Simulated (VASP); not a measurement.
A run of VASP 6.6.1 is set up as follows.

INCAR

```
PREC     = Accurate       # precision mode
ENCUT    = 400            # plane-wave cutoff, eV
EDIFF    = 1E-6           # SCF threshold, eV
ISMEAR   = 0              # smearing method
SIGMA    = 0.05           # smearing width, eV
LREAL    = F              # projectors in reciprocal space
LASPH    = T              # aspherical terms in the spheres
NELM     = 120            # most SCF steps
ALGO     = Normal         # electronic algorithm
ISIF     = 2              # what is computed and relaxed
LWAVE    = F              # write WAVECAR
LCHARG   = T              # write CHGCAR
LDIPOL   = T            
IDIPOL   = 3            
DIPOL    = 0.5 0.5 0.274
GGA      = PE             # functional
IVDW     = 12             # dispersion correction
LELF     = T              # ELF
LVHAR    = T            
LVACPOTAV= T            
NBANDS   = 19             # bands
GGA_COMPAT= F            
NELMDL   = -8
```

Contents of KPOINTS:

```
regular mesh
0
Gamma
  9 9 1
```

Contents of POSCAR:

```
ZrS2
1.0
    3.6492442636      0.0000000000      0.0000000000
   -1.8246221318      3.1603382369      0.0000000000
    0.0000000000      0.0000000000     19.9173085211
Zr S
1 2
Direct
    0.0000000000      0.0000000000      0.2740658586
    0.3333333333      0.6666666667      0.3473013692
    0.6666666667      0.3333333333      0.2008303479
```

Potentials or basis: VASP PAW PBE potentials, release 64 (Zr_sv, S).

Run with:

```console
$ cat potpaw_PBE.64/Zr_sv/POTCAR potpaw_PBE.64/S/POTCAR > POTCAR
$ mpirun -np 1 vasp_std > vasp.out
```

Question: Predict the band gap on the k mesh.

Answer: 1.13 eV (least direct gap 1.69 eV).

Question: Estimate the largest force.

Answer: 0.005 eV/Å.

Forces in eV/Å, atoms in the order of the input:
```
Zr   0.000  0.000  0.000
S    0.000  0.000  0.005
S    0.000  0.000 -0.005
```

Cost: the PBE+D3(BJ) single point behind this (3 atoms in its input) took 83 s on one MPI rank of Intel Xeon (Emerald Rapids). The host was shared, so the time is rough.
